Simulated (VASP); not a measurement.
# Si6Ru (P4/mmm) in VASP: single point with PBE

Aim: the single point of Si6Ru with PBE.

Program: VASP 6.6.1. These are calculated values, not measurements. Logs are shortened: lines on timing, memory, paths and dates and some standing lists are left out, and cuts for length are marked.

**1. The cell of the first run**

Symmetry: P4/mmm, No. 123, tetragonal system. The conventional cell has a = 6.563 Å, b = 6.563 Å, c = 4.687 Å, α = 90.00°, β = 90.00°, γ = 90.00°. Within 2.8 Å of Si (site symmetry m2m) lie 2 Si at 2.13 to 2.22 Å. Within 2.9 Å of Si (site symmetry 4/mmm) lie 6 Si at 2.22 to 2.34 Å. Within 3.1 Å of Si (site symmetry 4/mmm) lie 2 Si at 2.34 Å. Within 4.7 Å of Ru (site symmetry 4/mmm) lie 12 Si at 3.45 to 4.64 Å and 2 Ru at 4.69 Å.

The cell was generated, and may not be a known phase.

**2. Single point, PBE**

Input file INCAR:

```
  ALGO = Normal
  EDIFF = 1E-6
  ENCUT = 500
  GGA = PE
  GGA_COMPAT = F
  ISIF = 2
  ISMEAR = 0
  LASPH = T
  LCHARG = F
  LREAL = F
  LWAVE = F
  NBANDS = 28
  NELM = 120
  PREC = Accurate
  SIGMA = 0.2
```

Input file KPOINTS:

```
k-points
0
Gamma
  3 3 4
```

Input file POSCAR:

```
Si6Ru
1.0
    6.5628800252      0.0000000000      0.0000000000
    0.0000000000      6.5628800252      0.0000000000
    0.0000000000      0.0000000000      4.6874334633
Si Ru
6 1
Direct
    0.3379285875      0.0000000000      0.0000000000
    0.6620714125      0.0000000000      0.0000000000
    0.0000000000      0.6620714125      0.0000000000
    0.0000000000      0.3379285875      0.0000000000
    0.0000000000      0.0000000000      0.0000000000
    0.0000000000      0.0000000000      0.5000000000
    0.5000000000      0.5000000000      0.0000000000
```

Potentials or basis: VASP PAW PBE potentials, release 64 (Si, Ru_pv).

The run is started by

```bash
$ cat potpaw_PBE.64/Si/POTCAR potpaw_PBE.64/Ru_pv/POTCAR > POTCAR
$ mpirun -np 1 vasp_std > vasp.out
```

OUTCAR:

```text
EDIFF = 1E-6
   ENCUT = 500
   GGA = PE
   ISIF = 2
   ISMEAR = 0
   LASPH = T
   LREAL = F
   NELM = 120
   PREC = Accurate

 ion  position               nearest neighbor table
   1  0.338  0.000  0.000-   2 2.13   5 2.22   4 3.14   3 3.14
   2  0.662  0.000  0.000-   1 2.13   5 2.22   4 3.14   3 3.14
   3  0.000  0.662  0.000-   4 2.13   5 2.22   1 3.14   2 3.14
   4  0.000  0.338  0.000-   3 2.13   5 2.22   1 3.14   2 3.14
   5  0.000  0.000  0.000-   1 2.22   2 2.22   3 2.22   4 2.22   6 2.34   6 2.34
   6  0.000  0.000  0.500-   5 2.34   5 2.34
   7  0.500  0.500  0.000-

  LATTYP: Found a simple tetragonal cell.
 ALAT       =     6.5628800252
 C/A-ratio  =     0.7142342151

  Lattice vectors:

 A1 = (   6.5628800252,   0.0000000000,   0.0000000000)
 A2 = (   0.0000000000,   6.5628800252,   0.0000000000)
 A3 = (   0.0000000000,   0.0000000000,   4.6874334633)

Analysis of symmetry for initial positions (statically):
=====================================================================
 Subroutine PRICEL returns:
 Original cell was already a primitive cell.

 Routine SETGRP: Setting up the symmetry group for a
 simple tetragonal supercell.

 Subroutine GETGRP returns: Found 16 space group operations
 (whereof 16 operations were pure point group operations)
 out of a pool of 16 trial point group operations.

The static configuration has the point symmetry D_4h.

Analysis of symmetry for dynamics (positions and initial velocities):
=====================================================================
 Subroutine PRICEL returns:
 Original cell was already a primitive cell.

 Routine SETGRP: Setting up the symmetry group for a
 simple tetragonal supercell.

 Subroutine GETGRP returns: Found 16 space group operations
 (whereof 16 operations were pure point group operations)
 out of a pool of 16 trial point group operations.

The dynamic configuration has the point symmetry D_4h.

 Subroutine INISYM returns: Found 16 space group operations
 (whereof 16 operations are pure point group operations),
 and found     1 'primitive' translations

----------------------------------------------------------------------------------------

                                     Primitive cell

  volume of cell :     201.8943

  direct lattice vectors                    reciprocal lattice vectors
     6.562880025  0.000000000  0.000000000     0.152372129  0.000000000  0.000000000
     0.000000000  6.562880025  0.000000000     0.000000000  0.152372129  0.000000000
     0.000000000  0.000000000  4.687433463     0.000000000  0.000000000  0.213336362

[... 77 lines left out ...]
   EDIFF  = 0.1E-05   stopping-criterion for ELM
   LREAL  =      F    real-space projection
[... 7 lines left out ...]
   TEBEG  =    0.0;   TEEND  =   0.0 temperature during run
   PSTRESS=    0.0 pullay stress
   NELECT =      38.0000    total number of electrons
   NUPDOWN=      -1.0000    fix difference up-down
   EMIN   =  10.00;   EMAX   =-10.00  energy-range for DOS
   EFERMI =   0.00;   METHOD = LEGACY
   ISMEAR =     0;   SIGMA  =   0.20  broadening in eV -4-tet -1-fermi 0-gaus
   EFERMI_NEDOS =   21; number of points for ismear=-14 and -15
   IALGO  =     38    algorithm
   IMIX   =      4    mixing-type and parameters
     AMIX     =   0.40;   BMIX     =  1.00
     AMIX_MAG =   1.60;   BMIX_MAG =  1.00
  volume/ion in A,a.u.               =      28.84       194.64
  Fermi-wavevector in a.u.,A,eV,Ry     =   0.938198  1.772938 11.976069  0.880216
  Thomas-Fermi vector in A             =   2.065386
   LORBIT       =      0    0 simple, 1 ext, 2 COOP (PROOUT), +10 PAW based schemes
   GGA     = PE    functional components
   LHFCALC =     F    Hartree Fock is set to
   AEXX    =    0.0000 exact exchange contribution
   IVDW    =     0    specifies the selected vdW correction
   LEPSILON=     F    determine dielectric tensor
   LRPA    =     F    only Hartree local field effects (RPA)
 non-spin polarized calculation
 Gauss-broadening in eV      SIGMA  =   0.20
  energy-cutoff  :      500.00
  volume of cell :      201.89
 maximum number of plane-waves:      5144
 NGX is ok and might be reduce to    48

 number of electron      38.0000003 magnetization

 Free energy of the ion-electron system (eV)
  ---------------------------------------------------
  ext. energy  EPLUGINS =         0.00000000
  ---------------------------------------------------
  free energy    TOTEN  =       -28.80979517 eV

  energy without entropy =      -28.59249386  energy(sigma->0) =      -28.70114451

 E-fermi :   2.8082     XC(G=0):  -8.0844

 val. band max:        2.8007252625   @ k =   0.0000   0.0000   0.0000
 cond. band min:       2.8163858321   @ k =   0.3333   0.3333   0.0000
 fundamental gap:      0.0156605696
 Fermi energy:         2.8082499359

 k-point     1 :       0.0000    0.0000    0.0000
  band No.  band energies     occupation
      1     -38.6953      2.00000
      2     -38.6953      2.00000
      3     -38.5195      2.00000
      4      -9.4841      2.00000
      5      -5.8291      2.00000
      6      -5.1784      2.00000
[... 268 lines left out ...]
     27       6.0930      0.00000
     28       6.1920      0.00000

------------------------ aborting loop because EDIFF is reached ----------------------------------------

  FORCE on cell =-STRESS in cart. coord.  units (eV):
  Direction    XX          YY          ZZ          XY          YZ          ZX
  --------------------------------------------------------------------------------------
  -------------------------------------------------------------------------------------
  Total       -0.1037476     -0.1037476     -0.4449740      0.0000000     -0.0000000      0.0000000
  in kB       -0.8233120     -0.8233120     -3.5311911      0.0000000     -0.0000000      0.0000000
  external PRESSURE =      -1.7259383 kB  Pullay stress =       0.0000000 kB

 VOLUME and BASIS-vectors are now :
 -----------------------------------------------------------------------------
  energy-cutoff  :      500.00
  volume of cell :      201.89
      direct lattice vectors                 reciprocal lattice vectors
     6.562880025  0.000000000  0.000000000     0.152372129  0.000000000  0.000000000
     0.000000000  6.562880025  0.000000000     0.000000000  0.152372129  0.000000000
     0.000000000  0.000000000  4.687433463     0.000000000  0.000000000  0.213336362

 POSITION                                       TOTAL-FORCE (eV/Angst)
 -----------------------------------------------------------------------------------
      2.21778      0.00000      0.00000        -0.007599      0.000000     -0.000000
      4.34510      0.00000      0.00000         0.007599      0.000000      0.000000
      0.00000      4.34510      0.00000        -0.000000      0.007599      0.000000
      0.00000      2.21778      0.00000         0.000000     -0.007599     -0.000000
      0.00000      0.00000      0.00000        -0.000000      0.000000      0.000000
      0.00000      0.00000      2.34372        -0.000000      0.000000      0.000000
      3.28144      3.28144      0.00000        -0.000000      0.000000      0.000000
 -----------------------------------------------------------------------------------
    total drift:                                0.000000      0.000000      0.000000

  FREE ENERGIE OF THE ION-ELECTRON SYSTEM (eV)
  ---------------------------------------------------
  free  energy   TOTEN  =       -28.8097951700 eV

  energy  without entropy=      -28.5924938595  energy(sigma->0) =      -28.70114451
```

OSZICAR:

```text
N       E                     dE             d eps       ncg     rms          rms(c)
DAV:   1     0.124964043459E+03    0.12496E+03   -0.16443E+04   616   0.106E+03
DAV:   2    -0.228416769475E+02   -0.14781E+03   -0.14264E+03   616   0.202E+02
DAV:   3    -0.307138577220E+02   -0.78722E+01   -0.75323E+01   636   0.382E+01
DAV:   4    -0.309653236907E+02   -0.25147E+00   -0.24803E+00   712   0.695E+00
DAV:   5    -0.309724641270E+02   -0.71404E-02   -0.71342E-02   728   0.106E+00    0.128E+01
DAV:   6    -0.431357898654E+02   -0.12163E+02   -0.92302E+01   552   0.282E+01    0.277E+01
DAV:   7    -0.302635482241E+02    0.12872E+02   -0.13946E+01   524   0.246E+01    0.111E+01
DAV:   8    -0.289425477677E+02    0.13210E+01   -0.69539E+00   596   0.992E+00    0.449E+00
DAV:   9    -0.288733167194E+02    0.69231E-01   -0.10618E+00   556   0.375E+00    0.242E+00
DAV:  10    -0.288201741182E+02    0.53143E-01   -0.81475E-02   568   0.106E+00    0.106E+00
DAV:  11    -0.288097991822E+02    0.10375E-01   -0.20754E-02   644   0.471E-01    0.279E-01
DAV:  12    -0.288099754040E+02   -0.17622E-03   -0.79385E-04   640   0.124E-01    0.229E-01
DAV:  13    -0.288097934941E+02    0.18191E-03   -0.19831E-03   596   0.144E-01    0.530E-02
DAV:  14    -0.288097805274E+02    0.12967E-04   -0.12609E-04   548   0.469E-02    0.147E-02
DAV:  15    -0.288097933564E+02   -0.12829E-04   -0.23040E-05   568   0.174E-02    0.437E-03
DAV:  16    -0.288097954121E+02   -0.20557E-05   -0.38622E-06   492   0.717E-03    0.670E-03
DAV:  17    -0.288097951700E+02    0.24203E-06   -0.13694E-06   312   0.452E-03
   1 F= -.28809795E+02 E0= -.28701145E+02  d E =-.217301E+00
```

Wall time 60 s (1 thread of Intel Xeon (Emerald Rapids), shared host); peak memory 0.27 GiB.

Results:

| Property | Result |
| --- | --- |
| Free energy | -28.8098 eV |
| Pressure | -0.2 GPa |
| Largest force | 0.008 eV/Å |
| Band gap on the k mesh | zero (bands 19 and 20 overlap by 0.31 eV) |

Forces in eV/Å, atoms in the order of the input:
```
Si  -0.008  0.000  0.000
Si   0.008  0.000  0.000
Si   0.000  0.008  0.000
Si   0.000 -0.008  0.000
Si   0.000  0.000  0.000
Si   0.000  0.000  0.000
Ru   0.000  0.000  0.000
```

Levels at points of the mesh, in eV from the Fermi level:
| k point | band 16 | band 17 | band 18 | band 19 | band 20 | band 21 | band 22 | band 23 |
| --- | --- | --- | --- | --- | --- | --- | --- | --- |
| (0.00, 0.00, 0.00) | -0.23 | -0.23 | -0.01 | 0.09 | 0.22 | 0.22 | 0.54 | 0.91 |
| (0.00, 0.00, 0.50) | -0.92 | -0.40 | -0.27 | -0.27 | -0.13 | 0.19 | 0.61 | 0.63 |
